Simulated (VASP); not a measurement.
Here is a VASP 6.6.1 calculation.

File POSCAR:

```
Al2Au
1.0
    0.0000000000      3.0000000000      3.0000000000
    3.0000000000      0.0000000000      3.0000000000
    3.0000000000      3.0000000000      0.0000000000
Au Al
1 2
Direct
    0.0000000000      0.0000000000      0.0000000000
    0.7500000000      0.7500000000      0.7500000000
    0.2500000000      0.2500000000      0.2500000000
```

INCAR.step1

```
PREC = Accurate ; ENCUT = 520
EDIFF = 1E-5 ; ISMEAR = -1
SIGMA = 0.05 ; LREAL = F
LASPH = T ; NELM = 100
ALGO = Normal ; ISIF = 2
LWAVE = T ; LCHARG = F
GGA = PE ; NBANDS = 16
```

File INCAR.step2:

```
PREC = Accurate ; ENCUT = 520
EDIFF = 1E-6 ; ISMEAR = -1
SIGMA = 0.05 ; LREAL = F
LASPH = T ; NELM = 100
ALGO = Normal ; ISIF = 2
LWAVE = F ; LCHARG = F
GGA = PS ; LHFCALC = T
AEXX = 0.25 ; PRECFOCK = Normal
ISTART = 1 ; NBANDS = 16
```

KPOINTS

```
Automatic mesh
0
Gamma
  4 4 4
```

Potentials or basis: VASP PAW PBE potentials, release 64 (Au, Al).

The run is started by

```bash
$ cat potpaw_PBE.64/Au/POTCAR potpaw_PBE.64/Al/POTCAR > POTCAR
$ cp INCAR.step1 INCAR
$ mpirun -np 1 vasp_std > vasp.out
$ cp INCAR.step2 INCAR
$ mpirun -np 1 vasp_std > vasp.out
```

(1) Predict the band gap on the k mesh.

(2) What does it give for the pressure?

## Answers

(1) zero (an odd number of electrons rules out a gap without spin polarisation).

(2) -2.4 GPa.

Caveat: the k points lie up to 0.45 Å⁻¹ apart, too coarse for converged energies and pressures of a metal; the PAW data sets were made with another functional, which shifts forces and pressure a little; spin-orbit coupling is left out, which moves the levels of the heavy elements.

Time and hardware: the VASP run behind this (3 atoms in its input) took 36 min (wall time) on one MPI rank of Intel Xeon 8259CL. The host was shared with other jobs.
